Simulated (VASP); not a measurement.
Here is a VASP 6.6.1 calculation.

The input POSCAR:

```
SnTe2
1.0
    6.9585660197      0.0000000000      0.0000000000
    0.0000000000      6.9585660197      0.0000000000
    0.0000000000      0.0000000000      4.4179125098
Sn Te
2 4
Direct
    0.0000000000      0.0000000000      0.0000000000
    0.5000000000      0.5000000000      0.5000000000
    0.3023537661      0.3023537661      0.0000000000
    0.1976462339      0.8023537661      0.5000000000
    0.8023537661      0.1976462339      0.5000000000
    0.6976462339      0.6976462339      0.0000000000
```

The input INCAR.step1:

```
PREC = Accurate
ENCUT = 520
EDIFF = 1E-5
ISMEAR = -1
SIGMA = 0.02
LREAL = F
LASPH = T
NELM = 60
ALGO = Normal
ISIF = 2
LWAVE = T
NBANDS = 35
GGA = PE
```

INCAR.step2

```
PREC = Accurate
ENCUT = 520
EDIFF = 1E-7
ISMEAR = -1
SIGMA = 0.02
LREAL = F
LASPH = T
NELM = 60
ALGO = Normal
ISIF = 2
LWAVE = F
LCHARG = T
GGA = PE
LHFCALC = T
HFSCREEN = 0.2079
PRECFOCK = Fast
LELF = T
LVHAR = T
NBANDS = 35
ISTART = 1
```

File KPOINTS:

```
Automatic mesh
0
Gamma
  2 2 4
```

Potentials or basis: VASP PAW PBE potentials, release 64 (Sn_d, Te).

Launch:

```console
$ cat potpaw_PBE.64/Sn_d/POTCAR potpaw_PBE.64/Te/POTCAR > POTCAR
$ cp INCAR.step1 INCAR
$ mpirun -np 1 vasp_std > vasp.out
$ cp INCAR.step2 INCAR
$ mpirun -np 1 vasp_std > vasp.out
```

**Question.** Predict the pressure.

**Answer.** -1.1 GPa.

**Question.** Predict the largest force.

**Answer.** 0.307 eV/Å.

Stress tensor (GPa, compression positive):
```
-0.73  0.00  0.00
 0.00 -0.73  0.00
 0.00  0.00 -1.94
```

Caveat: the k points lie up to 0.45 Å⁻¹ apart; the structure was generated, so it needn't be the stable form of SnTe2; the PAW data sets were made with another functional, which shifts forces and pressure a little.

Run time: the HSE06 single point behind this (6 atoms in its input) needed 40 min (wall time) on one MPI rank of Intel Xeon (Emerald Rapids). The host was shared with other jobs.
